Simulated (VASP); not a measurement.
FePt, 2 atoms in the cell. The structure is tetragonal, space group P4/mmm (No. 123). The conventional cell has a = 2.729 Å, b = 2.729 Å, c = 3.766 Å, α = 90.00°, β = 90.00°, γ = 90.00°. Within 3.6 Å of Fe (site symmetry 4/mmm) lie 8 Pt at 2.70 Å and 4 Fe at 2.73 Å. Within 3.6 Å of Pt (site symmetry 4/mmm) lie 8 Fe at 2.70 Å and 4 Pt at 2.73 Å. 

```yaml
Program: VASP 6.6.1
Task: single point
Functional: PBE
Potentials_or_basis: VASP PAW PBE potentials, release 64 (Fe, Pt)
Cutoff: 520 eV
k_mesh: 16 × 16 × 12
Occupations: gaussian, width 0.1 eV
Spin: collinear spin, ferromagnetic start
Starting_moments: "[3.28, 0.44] μB"
Dipole_correction: no
Further_INCAR_settings: ALGO = Normal; EDIFF = 1e-06; NBANDS = 20
```

Potentials or basis: VASP PAW PBE potentials, release 64 (Fe, Pt).

The run is started by

```bash
$ cat potpaw_PBE.64/Fe/POTCAR potpaw_PBE.64/Pt/POTCAR > POTCAR
$ mpirun -np 1 vasp_std > vasp.out
```

Hardware: 1 thread of Intel(R) Xeon(R) Platinum 8175M CPU @ 2.50GHz (Skylake/Cascade Lake), on a shared host.

Task: Estimate the wall time of this run.

Result: Wall time 4.5 min on 1 thread of Intel(R) Xeon(R) Platinum 8175M CPU @ 2.50GHz (Skylake/Cascade Lake), on a shared host, peak memory 0.36 GiB. Counts: scf iterations 15, k points 315.
